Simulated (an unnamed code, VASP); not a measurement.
# PtSe2: VASP beside the unnamed code

The input POSCAR:

```
PtSe2
1.0
    3.7027862523      0.0000000000      0.0000000000
   -1.8513931261      3.2067069593      0.0000000000
    0.0000000000      0.0000000000     30.0620632936
Pt Se
1 2
Direct
    0.0000000000      0.0000000000      0.2993806484
    0.3333333333      0.6666666667      0.3432360092
    0.6666666667      0.3333333333      0.2555252876
```

Contents of INCAR.step1:

```
SYSTEM = PtSe2
  PREC = Accurate
  ENCUT = 520
  ISMEAR = 0
  SIGMA = 0.01
  LREAL = .FALSE.
  LASPH = .TRUE.
  NELM = 60
  LDIPOL = .TRUE.
  IDIPOL = 3
  DIPOL = 0.5 0.5 0.299
  NBANDS = 18
  GGA = PE
  ALGO = Normal
  EDIFF = 1E-4
  LWAVE = .TRUE.
  LCHARG = .FALSE.
```

INCAR.step2

```
SYSTEM = PtSe2
  PREC = Accurate
  ENCUT = 520
  EDIFF = 1E-6
  ISMEAR = 0
  SIGMA = 0.01
  LREAL = .FALSE.
  LASPH = .TRUE.
  NELM = 60
  ALGO = Normal
  ISIF = 2
  LWAVE = .FALSE.
  LCHARG = .FALSE.
  LDIPOL = .TRUE.
  IDIPOL = 3
  DIPOL = 0.5 0.5 0.299
  METAGGA = R2SCAN
  LMIXTAU = .TRUE.
  NBANDS = 18
  ISTART = 1
```

File KPOINTS:

```
Automatic mesh
0
G
  12 12 1
  0 0 0
```

Input for the unnamed code:

```yaml
crystal:
  lattice:
    - [3.7027862523, 0.0, 0.0]
    - [-1.8513931261, 3.2067069593, 0.0]
    - [0.0, 0.0, 30.0620632936]
  atoms:
    - { symbol: Pt, position: [0.0, 0.0, 0.2993806484] }
    - { symbol: Se, position: [0.3333333333, 0.6666666667, 0.3432360092] }
    - { symbol: Se, position: [0.6666666667, 0.3333333333, 0.2555252876] }
  periodic: [true, true, false]
kpoints:
  mp_grid: { grid: [12, 12, 1] }
hamiltonian:
  xc: r2scan
scf:
  occupations: { method: fixed }
output:
  optics: { e_range: [0, 13], de: 0.05, sigma: 0.1, bands: auto }
```

Alike in both runs: task single point; functional r2SCAN; k mesh 12 × 12 × 1; no spin polarisation.

|  | VASP | unnamed code |
| --- | --- | --- |
| version | VASP 6.6.1 | unnamed code |
| potentials or method | VASP PAW PBE potentials, release 64 (Pt, Se) | plane waves, PAW |
| plane-wave cutoff (eV) | 520 | 500 |
| occupations | gaussian, width 0.01 eV | fixed |
| valence electrons in the cell | 22 | 50 |

VASP gave:

```
gap on the k mesh at the Fermi level (eV) : 1.60
```

Q: What did the unnamed code give for the same quantities?

A: gap on the k mesh at the Fermi level (eV): 1.61.

VASP's potentials were made for PBE, not for r2SCAN. VASP's potentials hold 22 valence electrons a cell and the unnamed code's 50, so a difference there can come from the potentials and not from the codes.

Neither program's run includes spin-orbit coupling.

Cost of the runs:

|  | VASP | unnamed code |
| --- | --- | --- |
| wall time | not given | 193 s |
| run on | 1 core | 4 threads |
| processor | Intel Xeon 8259CL | Arm Neoverse V1 |
| launch command | `mpirun -np 1 vasp_std > vasp.out` | `dft run input.yaml --threads 4 --pin off --max-ram 5529MiB --backend cpu --events-out ev --progress --plain --runs-dir out` |

Each run was timed once on a shared host, so it is rough. A time includes anything else that the run computed. The unnamed code was a development build.
